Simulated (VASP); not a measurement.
# HC12 in VASP: notebook

The runs below take HC12 through single point, with PBE.

Program: VASP 6.6.1. These are calculated values, not measurements. Logs are shortened: lines on timing, memory, paths and dates and some standing lists are left out, and cuts for length are marked.

## 1. The cell of the first run

The cell holds a wire or tube with vacuum around it, 13 atoms: a = 4.933 Å, b = 8.872 Å, c = 20.291 Å, α = 90.00°, β = 90.00°, γ = 97.99°.

## 2. Single point, PBE

INCAR reads:

```
ALGO = Normal
DIPOL = 0.5 0.5 0.329
EDIFF = 1E-7
ENCUT = 520
GGA = PE
IDIPOL = 3
ISIF = 2
ISMEAR = 0
LASPH = True
LCHARG = True
LDIPOL = True
LELF = True
LREAL = False
LVACPOTAV = True
LVHAR = True
LWAVE = False
NBANDS = 36
NELM = 100
PREC = Accurate
SIGMA = 0.1
```

KPOINTS reads:

```
k-points
0
Gamma
  6 3 1
```

POSCAR reads:

```
HC12
1.0
    4.9326910638      0.0000000000      0.0000000000
   -1.2331727659      8.7858796652      0.0000000000
    0.0000000000      0.0000000000     20.2907143276
C H
12 1
Direct
    0.0197005045      0.0788020181      0.1971345087
    0.5197005045      0.0788020181      0.1971345087
    0.2746256306      0.0985025226      0.2311704171
    0.7746256306      0.0985025226      0.2311704171
    0.2844758829      0.1379035317      0.2992422339
    0.7844758829      0.1379035317      0.2992422339
    0.0392966974      0.1571967136      0.3324023517
    0.5392966974      0.1571967136      0.3324023517
    0.0496769426      0.1987212268      0.4035397394
    0.5496769426      0.1987212268      0.4035397394
    0.3040736089      0.2163107297      0.4332382875
    0.8040736089      0.2163107297      0.4332382875
    0.3040736089      0.2163107297      0.4870962705
```

Potentials or basis: VASP PAW PBE potentials, release 64 (C, H).

Run with:

```console
cat potpaw_PBE.64/C/POTCAR potpaw_PBE.64/H/POTCAR > POTCAR
mpirun -np 1 vasp_std > vasp.out
```

OUTCAR:

```text
EDIFF = 1E-7
   ENCUT = 520
   GGA = PE
   ISIF = 2
   ISMEAR = 0
   LASPH = True
   LREAL = False
   NELM = 100
   PREC = Accurate

 ion  position               nearest neighbor table
   1  0.020  0.079  0.197-   3 1.42   4 1.42
   2  0.520  0.079  0.197-   4 1.42   3 1.42
   3  0.275  0.099  0.231-   1 1.42   2 1.42   5 1.42
   4  0.775  0.099  0.231-   2 1.42   1 1.42   6 1.42
   5  0.284  0.138  0.299-   8 1.41   7 1.41   3 1.42
   6  0.784  0.138  0.299-   7 1.41   8 1.41   4 1.42
   7  0.039  0.157  0.332-   6 1.41   5 1.41   9 1.49
   8  0.539  0.157  0.332-   5 1.41   6 1.41  10 1.49
   9  0.050  0.199  0.404-  11 1.38  12 1.38   7 1.49
  10  0.550  0.199  0.404-  12 1.38  11 1.38   8 1.49
  11  0.304  0.216  0.433-  13 1.09   9 1.38  10 1.38
  12  0.804  0.216  0.433-  10 1.38   9 1.38
  13  0.304  0.216  0.487-  11 1.09

  LATTYP: Found a simple monoclinic cell.
 ALAT       =     4.9326910638
 B/A-ratio  =     4.1135181720
 C/A-ratio  =     1.7986126829
 COS(beta)  =    -0.1389960175

  Lattice vectors:

 A1 = (   4.9326910638,   0.0000000000,   0.0000000000)
 A2 = (   0.0000000000,   0.0000000000, -20.2907143276)
 A3 = (  -1.2331727659,   8.7858796652,   0.0000000000)

Analysis of symmetry for initial positions (statically):
=====================================================================
 Subroutine PRICEL returns:
 Original cell was already a primitive cell.

 Routine SETGRP: Setting up the symmetry group for a
 simple monoclinic supercell.

 Subroutine GETGRP returns: Found  1 space group operations
 (whereof  1 operations were pure point group operations)
 out of a pool of  4 trial point group operations.

The static configuration has the point symmetry C_1 .

Analysis of symmetry for dynamics (positions and initial velocities):
=====================================================================
 Subroutine PRICEL returns:
 Original cell was already a primitive cell.

 Routine SETGRP: Setting up the symmetry group for a
 simple monoclinic supercell.

 Subroutine GETGRP returns: Found  1 space group operations
 (whereof  1 operations were pure point group operations)
 out of a pool of  4 trial point group operations.

The dynamic configuration has the point symmetry C_1 .

 Subroutine INISYM returns: Found  1 space group operations
 (whereof  1 operations are pure point group operations),
 and found     1 'primitive' translations

----------------------------------------------------------------------------------------

                                     Primitive cell

  volume of cell :     879.3596

  direct lattice vectors                    reciprocal lattice vectors
     4.932691064  0.000000000  0.000000000     0.202729096  0.028454749  0.000000000
    -1.233172766  8.785879665  0.000000000     0.000000000  0.113818996  0.000000000
     0.000000000  0.000000000 20.290714328     0.000000000  0.000000000  0.049283627

  length of vectors
     4.932691064  8.872000708 20.290714328     0.204716289  0.113818996  0.049283627

  position of ions in fractional coordinates (direct lattice)
     0.019700505  0.078802018  0.197134509
     0.519700505  0.078802018  0.197134509
     0.274625631  0.098502523  0.231170417
     0.774625631  0.098502523  0.231170417
     0.284475883  0.137903532  0.299242234
     0.784475883  0.137903532  0.299242234
     0.039296697  0.157196714  0.332402352
     0.539296697  0.157196714  0.332402352
     0.049676943  0.198721227  0.403539739
     0.549676943  0.198721227  0.403539739
     0.304073609  0.216310730  0.433238287
     0.804073609  0.216310730  0.433238287
     0.304073609  0.216310730  0.487096270

  ion indices of the primitive-cell ions
   primitive index   ion index
                 1           1
                 2           2
                 3           3
                 4           4
                 5           5
                 6           6
                 7           7
                 8           8
                 9           9
                10          10
                11          11
                12          12
                13          13

----------------------------------------------------------------------------------------

 KPOINTS: k-points

Automatic generation of k-mesh.
 Grid dimensions read from file:
 generate k-points for:    6    3    1

 Generating k-lattice:

  Cartesian coordinates                     Fractional coordinates (reciprocal lattice)
     0.033788183  0.004742458  0.000000000     0.166666667  0.000000000  0.000000000
     0.000000000  0.037939665  0.000000000     0.000000000  0.333333333  0.000000000
     0.000000000  0.000000000  0.049283627     0.000000000  0.000000000  1.000000000

  Length of vectors
     0.034119382  0.037939665  0.049283627

  Shift w.r.t. Gamma in fractional coordinates (k-lattice)
     0.000000000  0.000000000  0.000000000

 Subroutine IBZKPT returns following result:
 ===========================================

 Found     10 irreducible k-points:

 Following reciprocal coordinates:
            Coordinates               Weight
  0.000000  0.000000  0.000000      1.000000
  0.166667 -0.000000  0.000000      2.000000
  0.333333 -0.000000  0.000000      2.000000
  0.500000 -0.000000  0.000000      1.000000
  0.000000  0.333333  0.000000      2.000000
  0.166667  0.333333  0.000000      2.000000
  0.333333  0.333333  0.000000      2.000000
  0.500000  0.333333  0.000000      2.000000
 -0.333333  0.333333  0.000000      2.000000
 -0.166667  0.333333  0.000000      2.000000
   k-points           NKPTS =     10   k-points in BZ     NKDIM =     10   number of bands    NBANDS=     36
   number of dos      NEDOS =    301   number of ions     NIONS =     13
   total plane-waves  NPLWV = 448000
   dimension x,y,z NGX =    40 NGY =   70 NGZ =  160
   dimension x,y,z NGXF=    80 NGYF=  140 NGZF=  320
   ions per type =              12   1
   NGX,Y,Z   is equivalent  to a cutoff of  13.48, 13.12, 13.11 a.u.
   NGXF,Y,Z  is equivalent  to a cutoff of  26.96, 26.23, 26.22 a.u.
 SYSTEM =  unknown system
   PREC   = accura    normal or accurate (medium, high low for compatibility)
   ISTART =      0    job   : 0-new  1-cont  2-samecut
   ICHARG =      2    charge: 1-file 2-atom 10-const
   ISPIN  =      1    spin polarized calculation?
   LNONCOLLINEAR =      F non collinear calculations
   LSORBIT =      F    spin-orbit coupling
   LASPH  =      T    aspherical Exc in radial PAW
   ENCUT  =  520.0 eV  38.22 Ry    6.18 a.u.   9.17 16.50 37.73*2*pi/ulx,y,z
   NELM   =    100;   NELMIN=  2; NELMDL= -5     # of ELM steps
   EDIFF  = 0.1E-06   stopping-criterion for ELM
   LREAL  =      F    real-space projection
   EDIFFG = 0.1E-05   stopping-criterion for IOM
   NSW    =      0    number of steps for IOM
   IBRION =     -1    ionic relax: 0-MD 1-quasi-New 2-CG
   NFREE  =      0    steps in history (QN), initial steepest desc. (CG)
   ISIF   =      2    stress and relaxation
   ISYM   =      2    0-nonsym 1-usesym 2-fastsym
   POTIM  = 0.5000    time-step for ionic-motion
   TEBEG  =    0.0;   TEEND  =   0.0 temperature during run
   PSTRESS=    0.0 pullay stress
   NELECT =      49.0000    total number of electrons
   NUPDOWN=      -1.0000    fix difference up-down
   EMIN   =  10.00;   EMAX   =-10.00  energy-range for DOS
   EFERMI =   0.00;   METHOD = LEGACY
   ISMEAR =     0;   SIGMA  =   0.10  broadening in eV -4-tet -1-fermi 0-gaus
   EFERMI_NEDOS =   21; number of points for ismear=-14 and -15
   IALGO  =     38    algorithm
   IMIX   =      4    mixing-type and parameters
     AMIX     =   0.40;   BMIX     =  1.00
     AMIX_MAG =   1.60;   BMIX_MAG =  1.00
  volume/ion in A,a.u.               =      67.64       456.48
  Fermi-wavevector in a.u.,A,eV,Ry     =   0.625295  1.181635  5.319788  0.390993
  Thomas-Fermi vector in A             =   1.686150
   LORBIT       =      0    0 simple, 1 ext, 2 COOP (PROOUT), +10 PAW based schemes
   GGA     = PE    functional components
   LHFCALC =     F    Hartree Fock is set to
   AEXX    =    0.0000 exact exchange contribution
   IVDW    =     0    specifies the selected vdW correction
   LEPSILON=     F    determine dielectric tensor
   LRPA    =     F    only Hartree local field effects (RPA)
 non-spin polarized calculation
 Gauss-broadening in eV      SIGMA  =   0.10
  energy-cutoff  :      520.00
  volume of cell :      879.36
 maximum number of plane-waves:     23724
 NGX is ok and might be reduce to    40

 dipolmoment           0.000000      0.000000      0.078354 electrons x Angstroem

 number of electron      49.0000001 magnetization

 dipolmoment           0.000000      0.000000     -0.271296 electrons x Angstroem

 Free energy of the ion-electron system (eV)
  ---------------------------------------------------
  ext. energy  EPLUGINS =         0.00000000
  ---------------------------------------------------
  free energy    TOTEN  =      -104.07730588 eV

  energy without entropy =     -104.04187175  energy(sigma->0) =     -104.05958881

 E-fermi :  -4.2282     XC(G=0):  -2.0400

 val. band max:       -4.2395420045   @ k =   0.5000   0.3333   0.0000
 cond. band min:      -4.0961029321   @ k =   0.0000   0.0000   0.0000
 fundamental gap:      0.1434390724
 Fermi energy:        -4.2282399996

 k-point     1 :       0.0000    0.0000    0.0000
  band No.  band energies     occupation
      1     -22.9565      2.00000
      2     -21.3675      2.00000
      3     -19.0647      2.00000
      4     -18.7846      2.00000
      5     -18.7335      2.00000
      6     -17.2857      2.00000
[... 28 lines left out ...]
     35       1.7246      0.00000
     36       1.9797      0.00000
[... 320 lines left out ...]
      6     -17.1425      2.00000
[... 28 lines left out ...]
     35       1.6661      0.00000
     36       2.0681      0.00000

------------------------ aborting loop because EDIFF is reached ----------------------------------------

  FORCE on cell =-STRESS in cart. coord.  units (eV):
  Direction    XX          YY          ZZ          XY          YZ          ZX
  --------------------------------------------------------------------------------------
  -------------------------------------------------------------------------------------
  Total        0.2173633     -0.0067967      3.6126245      0.0002115      0.9484522      0.0009602
  in kB        0.3960321     -0.0123834      6.5821369      0.0003854      1.7280628      0.0017495
  external PRESSURE =       2.3219285 kB  Pullay stress =       0.0000000 kB

 VOLUME and BASIS-vectors are now :
 -----------------------------------------------------------------------------
  energy-cutoff  :      520.00
  volume of cell :      879.36
      direct lattice vectors                 reciprocal lattice vectors
     4.932691064  0.000000000  0.000000000     0.202729096  0.028454749  0.000000000
    -1.233172766  8.785879665  0.000000000     0.000000000  0.113818996  0.000000000
     0.000000000  0.000000000 20.290714328     0.000000000  0.000000000  0.049283627

 POSITION                                       TOTAL-FORCE (eV/Angst)
 -----------------------------------------------------------------------------------
     -0.00000      0.69235      4.00000        -0.171113      0.446496      1.822428
      2.46635      0.69235      4.00000         0.171181      0.446497      1.822423
      1.23317      0.86543      4.69061         0.000008     -0.936453     -3.761961
      3.69952      0.86543      4.69061         0.000003     -0.741679     -2.931985
      1.23317      1.21160      6.07184        -0.000426      0.362320      1.520341
      3.69952      1.21160      6.07184        -0.000413      0.294738      1.150203
     -0.00001      1.38111      6.74468        -0.159533      0.223961      0.335674
      2.46633      1.38111      6.74468         0.160354      0.223952      0.335661
     -0.00002      1.74594      8.18811        -0.633444     -0.279577     -1.939303
      2.46633      1.74594      8.18811         0.633312     -0.279577     -1.939282
      1.23315      1.90048      8.79071         0.000017     -0.549472      2.161367
      3.69950      1.90048      8.79071         0.000037      0.133653      1.407770
      1.23315      1.90048      9.88353         0.000018      0.655140      0.016663
 -----------------------------------------------------------------------------------
    total drift:                                0.000081     -0.000187      0.000306

  FREE ENERGIE OF THE ION-ELECTRON SYSTEM (eV)
  ---------------------------------------------------
  free  energy   TOTEN  =      -104.0773058758 eV

  energy  without entropy=     -104.0418717466  energy(sigma->0) =     -104.05958881

 vacuum level on the upper side and lower side of the slab         0.743         1.876
```

Wall time 7.8 min (1 thread of Intel Xeon 6975P-C (Granite Rapids), shared host); peak memory 0.98 GiB.

What came out:

```
Free energy            : -104.0773 eV
Largest force          : 3.877 eV/Å
Band gap on the k mesh : zero (an odd number of electrons rules out a gap without spin polarisation)
```

Forces on the atoms (eV/Å):
```
C   -0.171  0.446  1.822
C    0.171  0.446  1.822
C    0.000 -0.936 -3.762
C    0.000 -0.742 -2.932
C    0.000  0.362  1.520
C    0.000  0.295  1.150
C   -0.160  0.224  0.336
C    0.160  0.224  0.336
C   -0.633 -0.280 -1.939
C    0.633 -0.280 -1.939
C    0.000 -0.549  2.161
C    0.000  0.134  1.408
H    0.000  0.655  0.017
```

Caveat: an odd number of electrons without spin polarisation forces a metal; a magnetic or distorted state may lie lower.

## 3. Single point, PBE

INCAR reads:

```
SYSTEM = HC12
  PREC = Accurate
  ENCUT = 520
  EDIFF = 1E-7
  ISMEAR = 0
  SIGMA = 0.1
  LREAL = .FALSE.
  LASPH = .TRUE.
  NELM = 60
  ALGO = Normal
  ISIF = 2
  LWAVE = .FALSE.
  LCHARG = .TRUE.
  LDIPOL = .TRUE.
  IDIPOL = 3
  DIPOL = 0.5 0.5 0.322
  GGA = PE
  LELF = .TRUE.
  LVHAR = .TRUE.
  LVACPOTAV = .TRUE.
  NBANDS = 36
```

KPOINTS reads:

```
regular mesh
0
G
  6 3 1
  0 0 0
```

POSCAR, as its differences from that of step 2:

```diff
@@ -20,2 +20,2 @@
     0.8040736089      0.2163107297      0.4332382875
-    0.3040736089      0.2163107297      0.4870962705
+    0.3040736089      0.7163107297      0.3865576710
```

Potentials or basis: VASP PAW PBE potentials, release 64 (C, H).

Run with:

```console
cat potpaw_PBE.64/C/POTCAR potpaw_PBE.64/H/POTCAR > POTCAR
mpirun -np 1 vasp_std > vasp.out
```

Run time: 8.1 min. Hardware: 1 thread of Intel Xeon 6975P-C (Granite Rapids), shared host; peak memory 0.96 GiB.

Results (log left out):

| Quantity | Value |
| --- | --- |
| Free energy | -98.0284 eV |
| Largest force | 3.369 eV/Å |
| Band gap on the k mesh | zero (an odd number of electrons rules out a gap without spin polarisation) |

Forces on the atoms (eV/Å):
```
C    0.000  0.438  1.759
C    0.001  0.437  1.759
C    0.000 -0.820 -3.268
C    0.000 -0.821 -3.265
C   -0.001  0.381  1.519
C    0.000  0.383  1.521
C    0.001 -0.013 -0.013
C    0.000 -0.014 -0.013
C    0.000  0.057  0.173
C    0.002  0.062  0.177
C   -0.001 -0.048 -0.167
C   -0.001 -0.052 -0.170
H    0.000  0.009 -0.011
```

Levels at points of the mesh, in eV from the Fermi level:
| k point | band 22 | band 23 | band 24 | band 25 | band 26 | band 27 |
| --- | --- | --- | --- | --- | --- | --- |
| (0.00, 0.00, 0.00) | -0.44 | -0.30 | -0.27 | -0.08 | 0.66 | 0.68 |
| (0.50, 0.00, 0.00) | -1.51 | -0.04 | -0.04 | 0.03 | 0.06 | 0.08 |

Caveat: an odd number of electrons without spin polarisation forces a metal; a magnetic or distorted state may lie lower.

## 4. Single point, PBE

INCAR reads:

```
SYSTEM = HC12
ALGO = Normal ; DIPOL = 0.5 0.5 0.329
EDIFF = 1E-6 ; ENCUT = 520
GGA = PE ; IDIPOL = 3
ISIF = 2 ; ISMEAR = 0
LASPH = .True. ; LCHARG = .False.
LDIPOL = .True. ; LREAL = .False.
LWAVE = .False. ; NBANDS = 36
NELM = 100 ; PREC = Accurate
SIGMA = 0.1
```

KPOINTS reads:

```
k-points
0
Gamma
  6 3 1
  0 0 0
```

POSCAR, as its differences from that of step 3:

```diff
@@ -20,2 +20,2 @@
     0.8040736089      0.2163107297      0.4332382875
-    0.3040736089      0.7163107297      0.3865576710
+    0.5540736089      0.2163107297      0.4878772944
```

Run with:

```console
cat potpaw_PBE.64/C/POTCAR potpaw_PBE.64/H/POTCAR > POTCAR
mpirun -np 1 vasp_std > vasp.out
```

It took 7.1 min on 1 thread of Intel Xeon 6975P-C (Granite Rapids), shared host; peak memory 0.97 GiB.

Results (log left out):

```
Free energy            : -101.2043 eV
Largest force          : 4.848 eV/Å
Band gap on the k mesh : zero (an odd number of electrons rules out a gap without spin polarisation)
```

Forces in eV/Å, atoms in the order of the input:
```
C    0.000  0.529  2.151
C    0.000  0.557  2.349
C    0.009 -0.930 -3.763
C   -0.009 -0.930 -3.763
C    0.166  0.325  1.322
C   -0.167  0.325  1.322
C    0.000  0.174  0.438
C    0.000  0.209  0.178
C    0.000 -0.176 -0.552
C    0.000 -0.728 -4.793
C    2.280  0.037  2.552
C   -2.279  0.037  2.552
H    0.000  0.572  0.007
```

Levels at points of the mesh, in eV from the Fermi level:
```
           k point  band 20  band 21  band 22  band 23  band 24  band 25  band 26  band 27  band 28  band 29
(0.00, 0.00, 0.00)    -1.99    -1.72    -1.37    -0.48    -0.36     0.17     0.85     0.95     2.62     2.96
(0.50, 0.00, 0.00)    -3.48    -1.59    -1.48    -1.19    -0.12    -0.10    -0.01     3.15     3.15     4.58
```

Caveat: an odd number of electrons without spin polarisation forces a metal; a magnetic or distorted state may lie lower.

## 5. Single point, PBE

INCAR reads:

```
PREC = Accurate
ENCUT = 520
EDIFF = 1E-6
ISMEAR = 0
SIGMA = 0.1
LREAL = F
LASPH = T
NELM = 80
ALGO = Normal
ISIF = 2
LWAVE = F
LCHARG = F
LDIPOL = T
IDIPOL = 3
DIPOL = 0.5 0.5 0.322
GGA = PE
NBANDS = 36
```

KPOINTS reads:

```
regular mesh
0
Gamma
  6 3 1
```

POSCAR, as its differences from that of step 4:

```diff
@@ -20,2 +20,2 @@
     0.8040736089      0.2163107297      0.4332382875
-    0.5540736089      0.2163107297      0.4878772944
+    0.5540736089      0.7163107297      0.3865576710
```

Run with:

```console
cat potpaw_PBE.64/C/POTCAR potpaw_PBE.64/H/POTCAR > POTCAR
mpirun -np 1 vasp_std > vasp.out
```

It took 9.2 min on 1 thread of Intel Xeon 6975P-C (Granite Rapids), shared host; peak memory 0.94 GiB.

The run converged. Its results:

```yaml
Free_energy: -98.0284 eV
Largest_force: 3.369 eV/Å
Band_gap_on_the_k_mesh: zero (an odd number of electrons rules out a gap without spin polarisation)
```

Forces in eV/Å, atoms in the order of the input:
```
C   -0.001  0.437  1.758
C    0.001  0.438  1.759
C    0.001 -0.822 -3.267
C    0.000 -0.819 -3.266
C    0.000  0.384  1.521
C   -0.001  0.380  1.519
C    0.000 -0.009 -0.016
C    0.001 -0.017 -0.011
C   -0.003  0.058  0.176
C    0.000  0.061  0.174
C    0.006 -0.044 -0.167
C   -0.004 -0.056 -0.169
H    0.000  0.009 -0.011
```

Levels at points of the mesh, in eV from the Fermi level:
| k point | band 20 | band 21 | band 22 | band 23 | band 24 | band 25 | band 26 | band 27 | band 28 | band 29 |
| --- | --- | --- | --- | --- | --- | --- | --- | --- | --- | --- |
| (0.00, 0.00, 0.00) | -1.95 | -1.87 | -0.44 | -0.30 | -0.27 | -0.08 | 0.66 | 0.68 | 1.05 | 2.52 |
| (0.50, 0.00, 0.00) | -3.53 | -1.51 | -1.51 | -0.04 | -0.04 | 0.03 | 0.06 | 0.08 | 3.11 | 3.11 |

Caveat: an odd number of electrons without spin polarisation forces a metal; a magnetic or distorted state may lie lower.

## 6. Overview

```tsv
cell	gap on the mesh (eV)	largest force (eV/Å)
as given, atomic positions A	none	3.88
as given, atomic positions B	none	3.37
as given, atomic positions C	none	4.85
as given, atomic positions D	none	3.37
```

Alike in all rows: task single point; level PBE; potentials or basis VASP PAW PBE potentials, release 64 (C, H); no spin polarisation; k mesh 6 × 3 × 1; cutoff (eV) 520; smearing gaussian 0.1 eV.

Caveats: an odd number of electrons without spin polarisation forces a metal; a magnetic or distorted state may lie lower.

Total energies depend on the potentials used, so only differences within one code and one set of settings carry meaning.

The gap in the log of VASP goes by the Fermi energy; the results here count the filled bands.